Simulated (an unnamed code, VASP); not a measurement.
**Ag in VASP and in the unnamed code**

Contents of INCAR:

```
SYSTEM = Ag
ALGO     = Normal         ! electronic algorithm
EDIFF    = 1E-6           ! SCF threshold, eV
ENCUT    = 500            ! plane-wave cutoff, eV
GGA      = PS             ! functional
GGA_COMPAT= .FALSE.      
ISIF     = 2              ! what is computed and relaxed
ISMEAR   = 0              ! smearing method
LASPH    = .TRUE.         ! aspherical terms in the spheres
LCHARG   = .FALSE.        ! write CHGCAR
LREAL    = .FALSE.        ! projectors in reciprocal space
LWAVE    = .FALSE.        ! write WAVECAR
NBANDS   = 42             ! bands
NELM     = 120            ! most SCF steps
PREC     = Accurate       ! precision mode
SIGMA    = 0.15           ! smearing width, eV
```

File KPOINTS:

```
k-points
0
G
  18 18 4
  0 0 0
```

File POSCAR:

```
Ag
1.0
    2.0431000000     -2.0431000000      0.0000000000
    2.0431000000      0.0000000000     -2.0431000000
    8.3167375673      8.3167375673      8.3167375673
Ag
6
Direct
    0.6666666667      0.6666666667      0.0818707000
    0.0000000000      0.0000000000      0.9007414746
    0.3333333333      0.3333333333      0.2456448549
    0.6666666667      0.6666666667      0.5731931648
    0.0000000000      0.0000000000      0.4094190099
    0.3333333333      0.3333333333      0.7369673197
```

Input for the unnamed code:

```yaml
crystal:
  lattice:
    - [2.0431, -2.0431, 0.0]
    - [2.0431, 0.0, -2.0431]
    - [8.3167375673, 8.3167375673, 8.3167375673]
  atoms:
    - { symbol: Ag, position: [0.6666666667, 0.6666666667, 0.0818707] }
    - { symbol: Ag, position: [0.0, 0.0, 0.9007414746] }
    - { symbol: Ag, position: [0.3333333333, 0.3333333333, 0.2456448549] }
    - { symbol: Ag, position: [0.6666666667, 0.6666666667, 0.5731931648] }
    - { symbol: Ag, position: [0.0, 0.0, 0.4094190099] }
    - { symbol: Ag, position: [0.3333333333, 0.3333333333, 0.7369673197] }
basis:
  ecutwfc: 420
kpoints:
  mp_grid: { grid: [18, 18, 4] }
hamiltonian:
  xc: pbesol
scf:
  occupations: { method: gaussian, width: 0.15 }
output:
  forces: true
  stress: true
  eigenvalues: true
```

Alike in both runs: task single point; functional PBEsol; k mesh 18 × 18 × 4; occupations gaussian, width 0.15 eV; no spin polarisation.

|  | VASP | unnamed code |
| --- | --- | --- |
| version | VASP 6.6.1 | unnamed code |
| potentials or method | VASP PAW PBE potentials, release 64 (Ag) | scalar-relativistic, plane waves, PAW |
| plane-wave cutoff (eV) | 500 | 420 |
| valence electrons in the cell | 66 | 114 |

The unnamed code gave:

* gap on the k mesh at the Fermi level (eV): none
* pressure (GPa): -3.9
* traceless stress, the component that is largest in VASP (GPa): -0.49
* rms of the force components (eV/Å): 0.139

Q: Which values does VASP return?

A: gap on the k mesh at the Fermi level (eV): none; pressure (GPa): -4.0; traceless stress, the component that is largest in VASP (GPa): -0.48; rms of the force components (eV/Å): 0.137.

VASP's potentials were made for PBE, not for PBEsol. Atom by atom the forces differ by 0.002 eV/Å (rms over components). A gap of «none» marks a metal or a gap that the smearing closes. The functional is the same, so the differences come from potentials, cutoffs and numerics. VASP's potentials hold 66 valence electrons a cell and the unnamed code's 114, so a difference there can come from the potentials and not from the codes.

Time and hardware:

|  | VASP | unnamed code |
| --- | --- | --- |
| wall time | not given | 20 s |
| run on | 1 core | 2 threads |
| processor | virtual AMD Turin | Arm Neoverse V2 |
| launch command | `mpirun -np 1 vasp_std > vasp.out` | `dft run input.yaml --threads 2 --pin off --max-ram 5120MiB --backend cpu --events-out ev --progress --plain --runs-dir out` |

Each run was timed once on a host shared with other jobs, which can slow it. A run may also have computed things that aren't shown. The unnamed code was a development build.
